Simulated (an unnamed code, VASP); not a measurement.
**CdO in VASP and in the unnamed code**

INCAR

```
  PREC = Accurate
  ENCUT = 700
  EDIFF = 1E-6
  ISMEAR = -1
  SIGMA = 0.05
  LREAL = F
  LASPH = T
  NELM = 120
  ALGO = Normal
  ISIF = 2
  LWAVE = F
  LCHARG = F
  GGA = CA
  NBANDS = 20
  GGA_COMPAT = F
```

Contents of KPOINTS:

```
regular mesh
0
Gamma
  10 10 10
```

POSCAR

```
CdO
1.0
    0.0000000000      2.3650600561      2.3650600561
    2.3650600561      0.0000000000      2.3650600561
    2.3650600561      2.3650600561      0.0000000000
Cd O
1 1
Direct
    0.0000000000      0.0000000000      0.0000000000
    0.5000000000      0.5000000000      0.5000000000
```

The input input.yaml:

```yaml
crystal:
  lattice:
    - [0.0, 2.3650600561, 2.3650600561]
    - [2.3650600561, 0.0, 2.3650600561]
    - [2.3650600561, 2.3650600561, 0.0]
  atoms:
    - { symbol: Cd, position: [0.0, 0.0, 0.0] }
    - { symbol: O, position: [0.5, 0.5, 0.5] }
hamiltonian:
  xc: lda
  pseudopotentials: { kind: paw }
kpoints:
  mp_grid: { grid: [10, 10, 10] }
scf:
  occupations: { method: fermi_dirac, width: 0.05 }
output:
  forces: true
  stress: true
  eigenvalues: true
  write_density: true
  write_potential: true
  elf: true
  volumetric_format: npy
```

Alike in both runs: task single point; functional LDA; k mesh 10 × 10 × 10; occupations fermi-dirac, width 0.05 eV; no spin polarisation.

```csv
,VASP,unnamed code
version,VASP 6.6.1,unnamed code
potentials or method,"VASP PAW LDA potentials, release 64 (Cd_sv_GW, O)",unnamed-code PAW
plane-wave cutoff (eV),700,420
valence electrons in the cell,26,26
```

```tsv
	VASP	unnamed code	unnamed code less VASP
gap on the k mesh at the Fermi level (eV)	none	none	-
pressure (GPa)	-8.5	-8.6	-0.12
```

LDA's correlation is that of Perdew and Zunger in VASP and of Perdew and Wang (1992) in the unnamed code. A gap of «none» marks a metal or a gap that the smearing closes.

How long it took:

|  | VASP | unnamed code |
| --- | --- | --- |
| wall time | not given | 1.2 s |
| run on | 1 core | 1 thread |
| processor | Intel Xeon Platinum 8375C (Ice Lake) | Intel Xeon at 2.3 GHz |
| launch command | `mpirun -np 1 vasp_std > vasp.out` | `dft run input.yaml --threads 1 --pin off --max-ram 3584MiB --backend cpu --events-out ev --progress --plain --runs-dir out` |

Each run was timed once on a shared host, so it is rough. A run may also have computed things that aren't shown. The unnamed code was a development build. These times show the scale of the cost.
